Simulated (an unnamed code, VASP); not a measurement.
## ZnSiP2 in VASP and in the unnamed code

POSCAR

```
ZnSiP2
1.0
   -2.6503919847      2.6503919847      5.1593458773
    2.6503919847     -2.6503919847      5.1593458773
    2.6503919847      2.6503919847     -5.1593458773
Zn P Si
2 4 2
Direct
    0.7500000000      0.2500000000      0.5000000000
    0.0000000000      0.0000000000      0.0000000000
    0.1423012000      0.6250000000      0.0173012000
    0.6076988000      0.1250000000      0.9826988000
    0.8750000000      0.8576988000      0.4826988000
    0.3750000000      0.3923012000      0.5173012000
    0.2500000000      0.7500000000      0.5000000000
    0.5000000000      0.5000000000      0.0000000000
```

Contents of INCAR.step1:

```
PREC = Accurate
ENCUT = 550
ISMEAR = -1
SIGMA = 0.05
LREAL = F
LASPH = T
NELM = 120
NBANDS = 36
GGA = PE
ALGO = Normal
EDIFF = 1E-5
LWAVE = T
LCHARG = F
GGA_COMPAT = F
```

File INCAR.step2:

```
PREC = Accurate
ENCUT = 550
EDIFF = 1E-6
ISMEAR = -1
SIGMA = 0.05
LREAL = F
LASPH = T
NELM = 120
ALGO = Normal
ISIF = 2
LWAVE = F
LCHARG = T
METAGGA = R2SCAN
LMIXTAU = T
LELF = T
LVHAR = T
NBANDS = 36
ISTART = 1
GGA_COMPAT = F
```

KPOINTS

```
Automatic mesh
0
Gamma
  7 7 7
```

input.yaml

```yaml
crystal:
  lattice:
    - [-2.6503919847, 2.6503919847, 5.1593458773]
    - [2.6503919847, -2.6503919847, 5.1593458773]
    - [2.6503919847, 2.6503919847, -5.1593458773]
  atoms:
    - { symbol: Zn, position: [0.75, 0.25, 0.5] }
    - { symbol: Zn, position: [0.0, 0.0, 0.0] }
    - { symbol: P, position: [0.1423012, 0.625, 0.0173012] }
    - { symbol: P, position: [0.6076988, 0.125, 0.9826988] }
    - { symbol: P, position: [0.875, 0.8576988, 0.4826988] }
    - { symbol: P, position: [0.375, 0.3923012, 0.5173012] }
    - { symbol: Si, position: [0.25, 0.75, 0.5] }
    - { symbol: Si, position: [0.5, 0.5, 0.0] }
hamiltonian:
  xc: r2scan
  pseudopotentials: { kind: paw }
kpoints:
  mp_grid: { grid: [7, 7, 7] }
scf:
  occupations: { method: fermi_dirac, width: 0.05 }
output:
  forces: true
  stress: true
  eigenvalues: true
```

Alike in both runs: task single point; functional r2SCAN; k mesh 7 × 7 × 7; occupations fermi-dirac, width 0.05 eV; no spin polarisation.

|  | VASP | unnamed code |
| --- | --- | --- |
| version | VASP 6.6.1 | unnamed code |
| potentials or method | VASP PAW PBE potentials, release 64 (Zn, P, Si) | unnamed-code PAW |
| plane-wave cutoff (eV) | 550 | 500 |
| valence electrons in the cell | 52 | 52 |

|  | VASP | unnamed code | unnamed code less VASP |
| --- | --- | --- | --- |
| gap on the k mesh at the Fermi level (eV) | 1.49 | 1.47 | -0.012 |
| least direct gap on the mesh (eV) | 1.49 | 1.47 | -0.012 |
| pressure (GPa) | 4.3 | 4.5 | +0.25 |
| rms of the force components (eV/Å) | 0.041 | 0.059 | +0.0178 |

VASP's potentials were made for PBE, not for r2SCAN. Atom by atom the forces differ by 0.018 eV/Å (rms over components). With one functional, cell and mesh, what is left measures potentials, basis and numerics.

Noted on the unnamed code's run: odd divisions of the mesh miss points on the zone boundary, where band edges often lie, so the gap on the mesh can be too wide.

Time and hardware:

- unnamed code: 11 s of wall time on 4 threads of an AMD EPYC 7R43 (Zen 3), started by `dft run input.yaml --threads 4 --pin off --max-ram 11264MiB --backend cpu --events-out ev --progress --plain --runs-dir out`.

Each run was timed once on a host shared with other jobs, which can slow it. A time includes anything else that the run computed. The unnamed code was a development build.
